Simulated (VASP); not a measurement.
A run of VASP 6.6.1 is set up as follows.

Contents of POSCAR:

```
Ti3S2
1.0
    2.7131139241      1.5664170544      3.2376184047
   -2.7131139241      1.5664170544      3.2376184047
    0.0000000000     -3.1328341088      3.2376184047
Ti S
3 2
Direct
    0.0000000000      0.3356550000      0.6643450000
    0.6643450000      0.0000000000      0.3356550000
    0.3356550000      0.6643450000      0.0000000000
    0.1678390000      0.1678390000      0.1678390000
    0.8321610000      0.8321610000      0.8321610000
```

Contents of INCAR.step1:

```
SYSTEM = Ti3S2
PREC = Accurate
ENCUT = 520
EDIFF = 1E-5
ISMEAR = -1
SIGMA = 0.05
LREAL = .False.
LASPH = .True.
NELM = 100
ALGO = Normal
ISIF = 2
LWAVE = .True.
LCHARG = .False.
GGA = PE
NBANDS = 32
KPAR = 2
```

File INCAR.step2:

```
SYSTEM = Ti3S2
PREC = Accurate
ENCUT = 520
EDIFF = 1E-7
ISMEAR = -1
SIGMA = 0.05
LREAL = .False.
LASPH = .True.
NELM = 100
ALGO = Normal
ISIF = 2
LWAVE = .False.
LCHARG = .False.
GGA = PE
LHFCALC = .True.
HFSCREEN = 0.2079
PRECFOCK = Fast
ISTART = 1
NBANDS = 32
KPAR = 2
```

Contents of KPOINTS:

```
regular mesh
0
Gamma
  4 4 4
  0 0 0
```

Potentials or basis: VASP PAW PBE potentials, release 64 (Ti_sv, S).

Run with:

```bash
$ cat potpaw_PBE.64/Ti_sv/POTCAR potpaw_PBE.64/S/POTCAR > POTCAR
$ cp INCAR.step1 INCAR
$ mpirun -np 2 vasp_std > vasp.out
$ cp INCAR.step2 INCAR
$ mpirun -np 2 vasp_std > vasp.out
```

(1) Predict the band gap on the k mesh.

(2) Predict the largest force.

Answers

(1) zero (bands 24 and 25 overlap by 0.06 eV).

(2) 0.097 eV/Å.

Caveat: the k points lie up to 0.37 Å⁻¹ apart; the PAW data sets were made with another functional, which shifts forces and pressure a little.

Cost: the HSE06 single point behind this (5 atoms in its input) took 23 min on 2 MPI ranks of Intel Xeon 6975P-C (Granite Rapids). The host was shared, so the time is rough.
